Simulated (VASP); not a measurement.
# SiC (F-43m) in VASP: notebook, part 2 of 3

VASP 6.6.1.

### 3 Relaxation of cell and atoms, LDA, target pressure 1e-06 GPa, at which the enthalpy is minimised

This run uses another cell than the first one, of 10.14 Å³/atom.

Contents of INCAR:

```
PREC = Accurate
ENCUT = 600
EDIFF = 1E-7
ISMEAR = 0
SIGMA = 0.02
LREAL = F
LASPH = T
NELM = 120
ALGO = Normal
ISIF = 3
LWAVE = F
LCHARG = F
GGA = CA
IBRION = 2
NSW = 70
EDIFFG = -0.004
PSTRESS = 9.999999999999999e-06
GGA_COMPAT = F
NELMIN = 4
```

Contents of KPOINTS:

```
Automatic mesh
0
Gamma
  16 16 16
```

Contents of POSCAR:

```
SiC
1.0
    0.0000000000      2.1644330671      2.1644330671
    2.1644330671      0.0000000000      2.1644330671
    2.1644330671      2.1644330671      0.0000000000
Si C
1 1
Direct
    0.0000000000      0.0000000000      0.0000000000
    0.2500000000      0.2500000000      0.2500000000
```

Potentials or basis: VASP PAW LDA potentials, release 64 (Si, C).

On the command line:

```
$ cat potpaw_LDA.64/Si/POTCAR potpaw_LDA.64/C/POTCAR > POTCAR
$ mpirun -np 1 vasp_std > vasp.out
```

It took 26 s on 1 thread of Intel Xeon 8481C, shared host; peak memory 0.15 GiB.

The run converged. Its results:

```yaml
Free_energy: -16.6448 eV
Relaxed_volume: 10.15 Å³/atom
Relaxed_cell: a = 3.062 Å, b = 3.062 Å, c = 3.062 Å, α = 60.00°, β = 60.00°, γ = 60.00°
Space_group_after_relaxing_to_0.1_Å: F-43m (No. 216)
Energy_change_on_relaxing_the_run_minimises_the_enthalpy: -0.0 meV/atom
Ionic_steps: 3
Pressure_after_relaxing: 0.0 GPa
Band_gap_on_the_k_mesh: 1.29 eV (least direct gap 4.52 eV)
```

Final structure:
```
Si C
1.0
     0.00000    2.16527    2.16527
     2.16527    0.00000    2.16527
     2.16527    2.16527    0.00000
Si C
1 1
Cartesian
  0.0000 0.0000 0.0000
  1.0826 1.0826 1.0826
```

Levels at points of the mesh, in eV from the valence-band top:
| k point | band 1 | band 2 | band 3 | band 4 | band 5 | band 6 | band 7 | band 8 |
| --- | --- | --- | --- | --- | --- | --- | --- | --- |
| (0.00, 0.00, 0.00) | -15.46 | 0.00 | 0.00 | 0.00 | 6.52 | 7.32 | 7.32 | 7.32 |
| (0.50, 0.00, 0.00) | -11.77 | -8.66 | -1.06 | -1.06 | 5.56 | 7.21 | 7.21 | 10.02 |
| (0.50, 0.50, 0.00) | -10.27 | -7.87 | -3.23 | -3.23 | 1.29 | 4.26 | 14.05 | 14.05 |

Caveat: the cell is relaxed towards a set pressure, so the run minimises the enthalpy, not the energy. A k mesh can miss the band edges.

### 4 Single point, LDA

This run uses another cell than the first one, of 7.46 Å³/atom.

Contents of INCAR:

```
SYSTEM = SiC
PREC = Accurate
ENCUT = 600
EDIFF = 1E-6
ISMEAR = 0
SIGMA = 0.02
LREAL = .FALSE.
LASPH = .TRUE.
NELM = 120
ALGO = Normal
ISIF = 2
LWAVE = .FALSE.
LCHARG = .FALSE.
NBANDS = 11
GGA_COMPAT = .FALSE.
```

Contents of KPOINTS:

```
Automatic mesh
0
G
  16 16 16
  0 0 0
```

Contents of POSCAR:

```
SiC
1.0
    0.0000000000      1.9543011230      1.9543011230
    1.9543011230      0.0000000000      1.9543011230
    1.9543011230      1.9543011230      0.0000000000
Si C
1 1
Direct
    0.0000000000      0.0000000000      0.0000000000
    0.2500000000      0.2500000000      0.2500000000
```

On the command line:

```
$ cat potpaw_LDA.64/Si/POTCAR potpaw_LDA.64/C/POTCAR > POTCAR
$ mpirun -np 1 vasp_std > vasp.out
```

Run time: 13 s. Hardware: 1 thread of Intel Xeon 8481C, shared host; peak memory 0.14 GiB.

It converged, with:

| Quantity | Value |
| --- | --- |
| Free energy | -14.9867 eV |
| Pressure | 125.4 GPa |
| Band gap on the k mesh | 0.96 eV (least direct gap 4.76 eV) |

Levels at points of the mesh, in eV from the valence-band top:
```
           k point  band 2  band 3  band 4  band 5  band 6  band 7
(0.00, 0.00, 0.00)   -0.01   -0.01   -0.01    9.86    9.86    9.86
(0.50, 0.00, 0.00)  -10.55   -1.08   -1.08    8.58    8.58    8.61
(0.50, 0.50, 0.00)   -9.03   -3.80   -3.80    0.96    5.55   17.89
```

Caveat: the cell stands under pressure. A k mesh can miss the band edges.

### 5 Relaxation of cell and atoms, LDA, target pressure 250 GPa, at which the enthalpy is minimised

This run uses another cell than the first one, of 6.39 Å³/atom.

Contents of INCAR:

```
SYSTEM = SiC
ALGO = Normal
EDIFF = 1E-7
EDIFFG = -0.004
ENCUT = 600
GGA_COMPAT = .False.
IBRION = 2
ISIF = 3
ISMEAR = 0
LASPH = .True.
LCHARG = .False.
LREAL = .False.
LWAVE = .False.
NELM = 120
NELMIN = 4
NSW = 70
PREC = Accurate
PSTRESS = 2500.0
SIGMA = 0.02
```

Contents of KPOINTS:

```
k-points
0
Gamma
  16 16 16
  0 0 0
```

Contents of POSCAR:

```
SiC
1.0
    0.0000000000      1.8551921725      1.8551921725
    1.8551921725      0.0000000000      1.8551921725
    1.8551921725      1.8551921725      0.0000000000
Si C
1 1
Direct
    0.0000000000      0.0000000000      0.0000000000
    0.2500000000      0.2500000000      0.2500000000
```

Potentials or basis: VASP PAW LDA potentials, release 64 (Si, C).

On the command line:

```
$ cat potpaw_LDA.64/Si/POTCAR potpaw_LDA.64/C/POTCAR > POTCAR
$ mpirun -np 1 vasp_std > vasp.out
```

OUTCAR:

```text
SYSTEM = SiC
   EDIFF = 1E-7
   EDIFFG = -0.004
   ENCUT = 600
   IBRION = 2
   ISIF = 3
   ISMEAR = 0
   LASPH = .True.
   LREAL = .False.
   NELM = 120
   NELMIN = 4
   NSW = 70
   PREC = Accurate
   PSTRESS = 2500.0

 ion  position               nearest neighbor table
   1  0.000  0.000  0.000-   2 1.61   2 1.61   2 1.61   2 1.61
   2  0.250  0.250  0.250-   1 1.61   1 1.61   1 1.61   1 1.61

  LATTYP: Found a face centered cubic cell.
 ALAT       =     3.7103843450

  Lattice vectors:

 A1 = (   0.0000000000,   1.8551921725,   1.8551921725)
 A2 = (   1.8551921725,   0.0000000000,   1.8551921725)
 A3 = (   1.8551921725,   1.8551921725,   0.0000000000)

Analysis of symmetry for initial positions (statically):
=====================================================================
 Subroutine PRICEL returns:
 Original cell was already a primitive cell.

 Routine SETGRP: Setting up the symmetry group for a
 face centered cubic supercell.

 Subroutine GETGRP returns: Found 24 space group operations
 (whereof 24 operations were pure point group operations)
 out of a pool of 48 trial point group operations.

The static configuration has the point symmetry T_d .

Analysis of symmetry for dynamics (positions and initial velocities):
=====================================================================
 Subroutine PRICEL returns:
 Original cell was already a primitive cell.

 Routine SETGRP: Setting up the symmetry group for a
 face centered cubic supercell.

 Subroutine GETGRP returns: Found 24 space group operations
 (whereof 24 operations were pure point group operations)
 out of a pool of 48 trial point group operations.

The dynamic configuration has the point symmetry T_d .

 Subroutine INISYM returns: Found 24 space group operations
 (whereof 24 operations are pure point group operations),
 and found     1 'primitive' translations

[... 123 lines left out ...]
   LEPSILON=     F    determine dielectric tensor
   LRPA    =     F    only Hartree local field effects (RPA)
 conjugate gradient relaxation of ions
 non-spin polarized calculation
 Gauss-broadening in eV      SIGMA  =   0.02
  energy-cutoff  :      600.00
  volume of cell :       12.77
 maximum number of plane-waves:       444
 NGX is ok and might be reduce to    24

--------------------------------------- Ionic step        1  -------------------------------------------

 number of electron       8.0000000 magnetization

 Free energy of the ion-electron system (eV)
  ---------------------------------------------------
  ext. energy  EPLUGINS =         0.00000000
  ---------------------------------------------------
  free energy    TOTEN  =       -12.53318241 eV

  energy without entropy =      -12.53318241  energy(sigma->0) =      -12.53318241

------------------------ aborting loop because EDIFF is reached ----------------------------------------

  FORCE on cell =-STRESS in cart. coord.  units (eV):
  Direction    XX          YY          ZZ          XY          YZ          ZX
  --------------------------------------------------------------------------------------
  -------------------------------------------------------------------------------------
  Total       19.9688262     19.9688262     19.9688262     -0.0000000      0.0000000     -0.0000000
  in kB     2505.3385121   2505.3385121   2505.3385121     -0.0000000      0.0000000     -0.0000000
  external PRESSURE =       5.3385121 kB  Pullay stress =    2500.0000000 kB
[... 63 lines left out ...]
--------------------------------------- Ionic step        3  -------------------------------------------

 number of electron       8.0000000 magnetization

 Free energy of the ion-electron system (eV)
  ---------------------------------------------------
  ext. energy  EPLUGINS =         0.00000000
  ---------------------------------------------------
  free energy    TOTEN  =       -12.54365701 eV

  energy without entropy =      -12.54365701  energy(sigma->0) =      -12.54365701

 E-fermi :  14.6988     XC(G=0): -13.7486

 val. band max:       14.5575847514   @ k =  -0.0625   0.0625   0.0000
 cond. band min:      15.3048695638   @ k =   0.5000   0.5000   0.0000
 fundamental gap:      0.7472848123
 Fermi energy:        14.6988350115

 k-point     1 :       0.0000    0.0000    0.0000
  band No.  band energies     occupation
      1      -4.9936      2.00000
      2      14.5320      2.00000
      3      14.5320      2.00000
      4      14.5320      2.00000
      5      26.0299      0.00000
      6      26.0299      0.00000
      7      26.0299      0.00000
      8      26.9240      0.00000
[... 243 lines left out ...]
 k-point    24 :      -0.0625    0.0625    0.0000
  band No.  band energies     occupation
      1      -4.7026      2.00000
      2      13.5712      2.00000
      3      14.0396      2.00000
      4      14.5576      2.00000
      5      25.7100      0.00000
      6      26.2272      0.00000
      7      26.5984      0.00000
      8      27.5169      0.00000

 [... further k-points ...]

------------------------ aborting loop because EDIFF is reached ----------------------------------------

  FORCE on cell =-STRESS in cart. coord.  units (eV):
  Direction    XX          YY          ZZ          XY          YZ          ZX
  --------------------------------------------------------------------------------------
  -------------------------------------------------------------------------------------
  Total       19.9359398     19.9359398     19.9359398      0.0000000      0.0000000     -0.0000000
  in kB     2499.8996449   2499.8996449   2499.8996449      0.0000000      0.0000000     -0.0000000
  external PRESSURE =      -0.1003551 kB  Pullay stress =    2500.0000000 kB
[... 21 lines left out ...]
  energy  without entropy=      -12.5436570136  energy(sigma->0) =      -12.54365701

  enthalpy is  TOTEN    =         7.3930830812 eV   P V=       19.9367400947

 reached required accuracy - stopping structural energy minimisation
```

Wall time 20 s (1 thread of Intel Xeon (Emerald Rapids), shared host); peak memory 0.14 GiB.

What came out:

- Free energy: -12.5437 eV
- Relaxed volume: 6.39 Å³/atom
- Relaxed cell: a = 2.624 Å, b = 2.624 Å, c = 2.624 Å, α = 60.00°, β = 60.00°, γ = 60.00°
- Space group after relaxing (to 0.1 Å): F-43m (No. 216)
- Energy change on relaxing (the run minimises the enthalpy): -5.2 meV/atom
- Ionic steps: 3
- Pressure after relaxing: 250.0 GPa
- Band gap on the k mesh: 0.75 eV (least direct gap 4.80 eV)

Step by step:
```csv
step,energy change (eV),largest force (eV/Å),pressure (GPa),volume (Å³)
1,0.0000,0.0000,250.53,12.77
2,-0.0612,0.0000,247.49,12.81
3,-0.0105,0.0000,249.99,12.78
```

Final structure:
```cif
data_structure
_symmetry_space_group_name_H-M 'P 1'
_symmetry_Int_Tables_number 1
_cell_length_a 2.6241
_cell_length_b 2.6241
_cell_length_c 2.6241
_cell_angle_alpha 60.000
_cell_angle_beta 60.000
_cell_angle_gamma 60.000
_cell_volume 12.78
loop_
_atom_site_label
_atom_site_type_symbol
_atom_site_fract_x
_atom_site_fract_y
_atom_site_fract_z
_atom_site_occupancy
Si1 Si 0.00000 0.00000 0.00000 1
C1 C 0.25000 0.25000 0.25000 1
```

Levels at points of the mesh, in eV from the valence-band top:
| k point | band 1 | band 2 | band 3 | band 4 | band 5 | band 6 | band 7 | band 8 |
| --- | --- | --- | --- | --- | --- | --- | --- | --- |
| (0.00, 0.00, 0.00) | -19.55 | -0.03 | -0.03 | -0.03 | 11.47 | 11.47 | 11.47 | 12.37 |
| (0.50, 0.00, 0.00) | -13.74 | -11.64 | -1.07 | -1.07 | 9.38 | 9.38 | 10.32 | 12.83 |
| (0.50, 0.50, 0.00) | -11.73 | -9.75 | -4.05 | -4.05 | 0.75 | 6.40 | 20.04 | 20.04 |

Caveat: the cell is relaxed towards a set pressure, so the run minimises the enthalpy, not the energy; semilocal functionals underestimate gaps, and a narrow one can read as zero. A k mesh can miss the band edges.

### 6 Single point, LDA

This run uses another cell than the first one, of 6.39 Å³/atom.

Contents of INCAR:

```
PREC = Accurate
ENCUT = 600
EDIFF = 1E-6
ISMEAR = 0
SIGMA = 0.02
LREAL = F
LASPH = T
NELM = 120
ALGO = Normal
ISIF = 2
LWAVE = F
LCHARG = T
LELF = T
LVHAR = T
NBANDS = 11
GGA_COMPAT = F
```

Contents of KPOINTS:

```
Automatic mesh
0
Gamma
  16 16 16
```

POSCAR is that of step 5.

Potentials or basis: VASP PAW LDA potentials, release 64 (Si, C).

On the command line:

```
$ cat potpaw_LDA.64/Si/POTCAR potpaw_LDA.64/C/POTCAR > POTCAR
$ mpirun -np 1 vasp_std > vasp.out
```

Run time: 17 s. Hardware: 1 thread of Intel Xeon 8481C, shared host; peak memory 0.14 GiB.

Results (log left out):

```yaml
Free_energy: -12.5332 eV
Pressure: 250.5 GPa
Band_gap_on_the_k_mesh: 0.75 eV (least direct gap 4.80 eV)
```

Levels at points of the mesh, in eV from the valence-band top:
```csv
k point,band 1,band 2,band 3,band 4,band 5,band 6,band 7,band 8
"(0.00, 0.00, 0.00)",-19.56,-0.03,-0.03,-0.03,11.48,11.48,11.48,12.37
"(0.50, 0.00, 0.00)",-13.75,-11.64,-1.07,-1.07,9.38,9.38,10.33,12.84
"(0.50, 0.50, 0.00)",-11.73,-9.76,-4.05,-4.05,0.75,6.40,20.05,20.05
```

Caveat: the cell stands under pressure; semilocal functionals underestimate gaps, and a narrow one can read as zero. A k mesh can miss the band edges.

(Part 2 of 3 ends here.)
